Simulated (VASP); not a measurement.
# Cd (Fm-3m) in VASP: single point with PBEsol

Aim: the single point of Cd with PBEsol.

All numbers are computed with VASP 6.6.1; they aren't measurements. Logs are shortened: lines on timing, memory, paths and dates and some standing lists are left out, and cuts for length are marked.

## Step 1: The cell of the first run

Symmetry: Fm-3m, No. 225, cubic system. The conventional cell has a = 4.089 Å, b = 4.089 Å, c = 4.089 Å, α = 90.00°, β = 90.00°, γ = 90.00°. Cd (site symmetry m-3m) has 12 Cd at 2.89 Å within 3.8 Å.

This isn't the form of Cd at room conditions, which is hcp.

## Step 2: Single point, PBEsol

INCAR reads:

```
ALGO = Normal ; EDIFF = 1E-6
ENCUT = 500 ; GGA = PS
GGA_COMPAT = F ; ISIF = 2
ISMEAR = -1 ; LASPH = T
LCHARG = F ; LREAL = F
LWAVE = F ; NBANDS = 12
NELM = 120 ; PREC = Accurate
SIGMA = 0.08
```

KPOINTS reads:

```
k-points
0
Gamma
  16 16 16
```

POSCAR reads:

```
Cd
1.0
    0.0000000000      2.0445592960      2.0445592960
    2.0445592960      0.0000000000      2.0445592960
    2.0445592960      2.0445592960      0.0000000000
Cd
1
Direct
    0.0000000000      0.0000000000      0.0000000000
```

Potentials or basis: VASP PAW PBE potentials, release 64 (Cd).

On the command line:

```console
$ cat potpaw_PBE.64/Cd/POTCAR > POTCAR
$ mpirun -np 1 vasp_std > vasp.out
```

OUTCAR:

```text
EDIFF = 1E-6
   ENCUT = 500
   GGA = PS
   ISIF = 2
   ISMEAR = -1
   LASPH = T
   LREAL = F
   NELM = 120
   PREC = Accurate

 ion  position               nearest neighbor table
   1  0.000  0.000  0.000-

  LATTYP: Found a face centered cubic cell.
 ALAT       =     4.0891185920

  Lattice vectors:

 A1 = (   0.0000000000,   2.0445592960,   2.0445592960)
 A2 = (   2.0445592960,   0.0000000000,   2.0445592960)
 A3 = (   2.0445592960,   2.0445592960,   0.0000000000)

Analysis of symmetry for initial positions (statically):
=====================================================================
 Subroutine PRICEL returns:
 Original cell was already a primitive cell.

 Routine SETGRP: Setting up the symmetry group for a
 face centered cubic supercell.

 Subroutine GETGRP returns: Found 48 space group operations
 (whereof 48 operations were pure point group operations)
 out of a pool of 48 trial point group operations.

The static configuration has the point symmetry O_h .

Analysis of symmetry for dynamics (positions and initial velocities):
=====================================================================
 Subroutine PRICEL returns:
 Original cell was already a primitive cell.

 Routine SETGRP: Setting up the symmetry group for a
 face centered cubic supercell.

 Subroutine GETGRP returns: Found 48 space group operations
 (whereof 48 operations were pure point group operations)
 out of a pool of 48 trial point group operations.

The dynamic configuration has the point symmetry O_h .

 Subroutine INISYM returns: Found 48 space group operations
 (whereof 48 operations are pure point group operations),
 and found     1 'primitive' translations

----------------------------------------------------------------------------------------

                                     Primitive cell

  volume of cell :      17.0934

  direct lattice vectors                    reciprocal lattice vectors
     0.000000000  2.044559296  2.044559296    -0.244551479  0.244551479  0.244551479
     2.044559296  0.000000000  2.044559296     0.244551479 -0.244551479  0.244551479
     2.044559296  2.044559296  0.000000000     0.244551479  0.244551479 -0.244551479

  length of vectors
     2.891443485  2.891443485  2.891443485     0.423575587  0.423575587  0.423575587

  position of ions in fractional coordinates (direct lattice)
     0.000000000  0.000000000  0.000000000

  ion indices of the primitive-cell ions
   primitive index   ion index
                 1           1

[... 81 lines left out ...]
   PSTRESS=    0.0 pullay stress
   NELECT =      12.0000    total number of electrons
   NUPDOWN=      -1.0000    fix difference up-down
   EMIN   =  10.00;   EMAX   =-10.00  energy-range for DOS
   EFERMI =   0.00;   METHOD = LEGACY
   ISMEAR =    -1;   SIGMA  =   0.08  broadening in eV -4-tet -1-fermi 0-gaus
   EFERMI_NEDOS =   21; number of points for ismear=-14 and -15
   IALGO  =     38    algorithm
   IMIX   =      4    mixing-type and parameters
     AMIX     =   0.40;   BMIX     =  1.00
     AMIX_MAG =   1.60;   BMIX_MAG =  1.00
  volume/ion in A,a.u.               =      17.09       115.35
  Fermi-wavevector in a.u.,A,eV,Ry     =   1.454986  2.749525 28.803327  2.116985
  Thomas-Fermi vector in A             =   2.572073
   LORBIT       =      0    0 simple, 1 ext, 2 COOP (PROOUT), +10 PAW based schemes
   GGA     = PS    functional components
   LHFCALC =     F    Hartree Fock is set to
   AEXX    =    0.0000 exact exchange contribution
   IVDW    =     0    specifies the selected vdW correction
   LEPSILON=     F    determine dielectric tensor
   LRPA    =     F    only Hartree local field effects (RPA)
 non-spin polarized calculation
  energy-cutoff  :      500.00
  volume of cell :       17.09
 maximum number of plane-waves:       448
 NGX is ok and might be reduce to    24

 number of electron      11.9999997 magnetization

 Free energy of the ion-electron system (eV)
  ---------------------------------------------------
  ext. energy  EPLUGINS =         0.00000000
  ---------------------------------------------------
  free energy    TOTEN  =        -0.97023249 eV

  energy without entropy =       -0.96367872  energy(sigma->0) =       -0.96695560

 E-fermi :   4.8123     XC(G=0): -12.5259

 val. band max:        4.7500346689   @ k =   0.5000   0.1250   0.0000
 cond. band min:       4.8759084126   @ k =  -0.3750   0.2500   0.0625
 fundamental gap:      0.1258737437
 Fermi energy:         4.8123210920

 k-point     1 :       0.0000    0.0000    0.0000
  band No.  band energies     occupation
      1      -6.1810      2.00000
      2      -5.2317      2.00000
      3      -5.2317      2.00000
      4      -5.2317      2.00000
      5      -4.4626      2.00000
      6      -4.4626      2.00000
      7      19.3747      0.00000
      8      22.0184      0.00000
      9      22.0184      0.00000
     10      22.0184      0.00000
     11      26.1222      0.00000
     12      26.1222      0.00000
[... 331 lines left out ...]
 k-point    24 :      -0.0625    0.0625    0.0000
  band No.  band energies     occupation
      1      -5.8817      2.00000
      2      -5.2853      2.00000
      3      -5.1692      2.00000
      4      -5.1303      2.00000
      5      -4.5162      2.00000
      6      -4.4410      2.00000
      7      18.6938      0.00000
      8      19.5457      0.00000
      9      21.1855      0.00000
     10      22.5371      0.00000
     11      25.3506      0.00000
     12      26.1955      0.00000

 [... further k-points ...]

------------------------ aborting loop because EDIFF is reached ----------------------------------------

  FORCE on cell =-STRESS in cart. coord.  units (eV):
  Direction    XX          YY          ZZ          XY          YZ          ZX
  --------------------------------------------------------------------------------------
  -------------------------------------------------------------------------------------
  Total        2.3460728      2.3460728      2.3460728      0.0000000     -0.0000000      0.0000000
  in kB      219.8988364    219.8988364    219.8988364      0.0000000     -0.0000000      0.0000000
  external PRESSURE =     219.8988364 kB  Pullay stress =       0.0000000 kB

 VOLUME and BASIS-vectors are now :
 -----------------------------------------------------------------------------
  energy-cutoff  :      500.00
  volume of cell :       17.09
      direct lattice vectors                 reciprocal lattice vectors
     0.000000000  2.044559296  2.044559296    -0.244551479  0.244551479  0.244551479
     2.044559296  0.000000000  2.044559296     0.244551479 -0.244551479  0.244551479
     2.044559296  2.044559296  0.000000000     0.244551479  0.244551479 -0.244551479

 POSITION                                       TOTAL-FORCE (eV/Angst)
 -----------------------------------------------------------------------------------
      0.00000      0.00000      0.00000         0.000000      0.000000      0.000000
 -----------------------------------------------------------------------------------
    total drift:                               -0.000000      0.000000     -0.000000

  FREE ENERGIE OF THE ION-ELECTRON SYSTEM (eV)
  ---------------------------------------------------
  free  energy   TOTEN  =        -0.9702324875 eV

  energy  without entropy=       -0.9636787155  energy(sigma->0) =       -0.96695560
```

OSZICAR:

```text
N       E                     dE             d eps       ncg     rms          rms(c)
DAV:   1     0.679322101598E+02    0.67932E+02   -0.70910E+03  3856   0.101E+03
DAV:   2     0.158999778407E-01   -0.67916E+02   -0.64883E+02  3784   0.240E+02
DAV:   3    -0.109725123844E+01   -0.11132E+01   -0.11125E+01  4104   0.346E+01
DAV:   4    -0.109852877579E+01   -0.12775E-02   -0.12775E-02  3900   0.115E+00
DAV:   5    -0.109853126881E+01   -0.24930E-05   -0.24929E-05  4148   0.512E-02    0.610E+00
DAV:   6    -0.983211859996E+00    0.11532E+00   -0.28070E-01  3988   0.727E+00    0.426E+00
DAV:   7    -0.971847846884E+00    0.11364E-01   -0.23516E-02  4084   0.181E+00    0.193E+00
DAV:   8    -0.970221225309E+00    0.16266E-02   -0.20685E-03  3728   0.674E-01    0.901E-02
DAV:   9    -0.970225870648E+00   -0.46453E-05   -0.36616E-06  4164   0.181E-02    0.298E-02
DAV:  10    -0.970232511188E+00   -0.66405E-05   -0.30385E-06  3824   0.205E-02    0.282E-03
DAV:  11    -0.970232487542E+00    0.23646E-07   -0.59289E-08  2048   0.324E-03
   1 F= -.97023249E+00 E0= -.96695560E+00  d E =-.655377E-02
```

stdout:

```text
POSCAR found type information on POSCAR Cd
 POSCAR found :  1 types and       1 ions
 scaLAPACK will be used
 -----------------------------------------------------------------------------
|                                                                             |
|                                                                             |
|     You enforced a specific xc type in the INCAR file but a different       |
|     I HOPE YOU KNOW WHAT YOU ARE DOING!                                     |
|                                                                             |
 -----------------------------------------------------------------------------

 LDA part: xc-table for (Slater+PW92), standard interpolation
 POSCAR, INCAR and KPOINTS ok, starting setup
 FFT: planning ... GRIDC
 FFT: planning ... GRID_SOFT
 FFT: planning ... GRID
 WAVECAR not read
 entering main loop
```

It took 11 s on 1 thread of Intel Xeon 8481C, shared host; peak memory 0.16 GiB.

What came out:

```
Free energy            : -0.9702 eV
Pressure               : 22.0 GPa
Band gap on the k mesh : zero (bands 6 and 7 overlap by 3.09 eV)
```

Caveat: the cell stands under pressure; the PAW data sets were made with another functional, which shifts forces and pressure a little.

The gap in the log of VASP goes by the Fermi energy; the results here count the filled bands.